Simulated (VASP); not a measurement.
A run of VASP 6.6.1 is set up as follows.

The input POSCAR:

```
C
1.0
    1.2177297642     -2.1091847011      0.0000000000
    1.2177297642      2.1091847011      0.0000000000
    0.0000000000      0.0000000000      7.1129875701
C
4
Direct
    0.0833800000      0.9166200000      0.7531400000
    0.5833800000      0.4166200000      0.2468600000
    0.9166200000      0.0833800000      0.2468600000
    0.4166200000      0.5833800000      0.7531400000
```

Contents of INCAR.step1:

```
  ALGO = Normal
  EDIFF = 1E-4
  ENCUT = 520
  GGA = PE
  ISMEAR = 1
  LASPH = True
  LCHARG = False
  LREAL = False
  LWAVE = True
  NBANDS = 16
  NELM = 100
  PREC = Accurate
  SIGMA = 0.1
```

File INCAR.step2:

```
  ALGO = Normal
  EDIFF = 1E-6
  ENCUT = 520
  ISIF = 2
  ISMEAR = 1
  ISTART = 1
  LASPH = True
  LCHARG = False
  LMIXTAU = True
  LREAL = False
  LWAVE = False
  METAGGA = R2SCAN
  NBANDS = 16
  NELM = 100
  PREC = Accurate
  SIGMA = 0.1
```

KPOINTS

```
k-points
0
Gamma
  11 11 4
```

Potentials or basis: VASP PAW PBE potentials, release 64 (C).

The run is started by

```bash
$ cat potpaw_PBE.64/C/POTCAR > POTCAR
$ cp INCAR.step1 INCAR
$ mpirun -np 1 vasp_std > vasp.out
$ cp INCAR.step2 INCAR
$ mpirun -np 1 vasp_std > vasp.out
```

Task: Predict the pressure.

Result: 7.6 GPa.

Task: Estimate the largest force.

Result: 0.045 eV/Å.

Stress tensor (GPa, compression positive):
```
11.42  0.00  0.00
 0.00 11.59  0.00
 0.00  0.00 -0.11
```

Caveat: the stress differs along the axes, from -0 to 12 GPa; the PAW data sets were made with another functional, which shifts forces and pressure a little.

Run time: the r2SCAN single point behind this (4 atoms in its input) took 88 s of wall time on one MPI rank of Intel Xeon 6975P-C (Granite Rapids). The host was shared, so the time is rough.
